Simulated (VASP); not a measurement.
Wanted: the native input for a VASP 6.6.1 run.

- Task: single point
- Functional: PBE
- Dispersion: D3(BJ)
- Potentials or basis: VASP PAW PBE potentials, release 64 (Mg, O)
- Cutoff: 520 eV
- k mesh: 2 × 2 × 2
- Occupations: fermi-dirac, width 0.02 eV
- Spin: no spin polarisation
- Dipole correction: no
- Further INCAR settings: LREAL = Auto; ALGO = Normal; EDIFF = 1e-07; NBANDS = 47

The structure of Mg9O8 (a cell with a defect) lies in POSCAR:

```
Mg9O8
1.0
    0.0000000000      3.9160000000      3.9160000000
    3.9160000000      0.0000000000      3.9160000000
    3.9160000000      3.9160000000      0.0000000000
Mg O
9 8
Direct
    0.0023621042      0.0498850868     -0.0317032686
    0.0195735444     -0.0206460674      0.5034090909
   -0.0185648621      0.4915985700     -0.0240040858
   -0.0653345250      0.4872191011      0.5677093973
    0.4955439224      0.0229187947      0.0009065373
    0.4758426966      0.0208631256      0.4830183861
    0.5847931563      0.4792262513     -0.0045582227
    0.4939479060      0.4744382022      0.5181818182
    0.1348569969      0.6131767109      0.1477272727
    0.2657558733      0.2398365679      0.2083503575
    0.2670582227      0.2392236977      0.7398876404
    0.2742339122      0.7875638407      0.2223953013
    0.2433478039      0.7599208376      0.7277962206
    0.7689223698      0.2245148110      0.2795965271
    0.7459652707      0.2197139939      0.7554647600
    0.7334780388      0.7642747702      0.2549795710
    0.6869509704      0.8134831461      0.7310010215
```

The input as run:

INCAR

```
SYSTEM = Mg9O8
  ALGO = Normal
  EDIFF = 1E-7
  ENCUT = 520
  GGA = PE
  ISIF = 2
  ISMEAR = -1
  IVDW = 12
  LASPH = .True.
  LCHARG = .False.
  LREAL = Auto
  LWAVE = .False.
  NBANDS = 47
  NELM = 80
  PREC = Accurate
  SIGMA = 0.02
```

KPOINTS

```
k-points
0
Gamma
  2 2 2
  0 0 0
```

Potentials or basis: VASP PAW PBE potentials, release 64 (Mg, O).

Command:

```sh
$ cat potpaw_PBE.64/Mg/POTCAR potpaw_PBE.64/O/POTCAR > POTCAR
$ mpirun -np 1 vasp_std > vasp.out
```

Results of the run:

The pressure is 120.1 GPa, the largest force is 5.633 eV/Å and the band gap on the k mesh is zero (bands 33 and 34 overlap by 0.59 eV). The dispersion energy per atom is -0.417 eV.

Caveat: the k points lie up to 0.69 Å⁻¹ apart, too coarse for converged energies and pressures of a metal.

It took 3.6 min on 1 thread of Intel Xeon 8259CL, with other jobs on the host, peak memory 0.27 GiB.
